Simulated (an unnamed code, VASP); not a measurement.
# Two plane-wave programs on HfB

```
Hf B
1.0
     0.00000    2.41688    2.41688
     2.50147    0.00000    2.41688
     2.50147    2.41688    0.00000
Hf B
1 1
Direct
  0.49926 0.50074 0.50074
  0.01221 0.98779 0.98779
```

Change from the starting cell: mode 4 frozen in at -0.059 Å, normal strain along x +0.0350.

Alike in both runs: task single point; functional PBE; k mesh 16 × 16 × 16; occupations gaussian, width 0.15 eV; no spin polarisation.

```csv
,VASP,unnamed code
version,VASP 6.6.1,unnamed code
potentials or method,"VASP PAW PBE potentials, release 64 (Hf_pv, B)","scalar-relativistic, plane waves, PAW"
plane-wave cutoff (eV),520,520
valence electrons in the cell,13,29
```

|  | VASP | unnamed code | unnamed code less VASP |
| --- | --- | --- | --- |
| gap on the k mesh at the Fermi level (eV) | none | none | - |
| pressure (GPa) | -5.0 | -4.9 | +0.08 |
| traceless stress, the component that is largest in VASP (GPa) | -6.09 | -6.04 | +0.055 |
| rms of the force components (eV/Å) | 0.194 | 0.195 | +0.0012 |

Atom by atom the forces differ by 0.001 eV/Å (rms over components). A gap of «none» marks a metal or a gap that the smearing closes. With one functional, cell and mesh, what is left measures potentials, basis and numerics. VASP's potentials hold 13 valence electrons a cell and the unnamed code's 29, so a difference there can come from the potentials and not from the codes.

Neither program's run includes spin-orbit coupling.

How long it took:

- unnamed code: 24 s of wall time on 1 thread of an Arm Neoverse V1, started by `dft run input.yaml --threads 1 --pin off --max-ram 2048MiB --backend cpu --events-out ev --progress --plain --runs-dir out`.

Each time is that of a single run on a shared host, so it is rough. A run may also have computed things that aren't shown. The unnamed code was a development build.
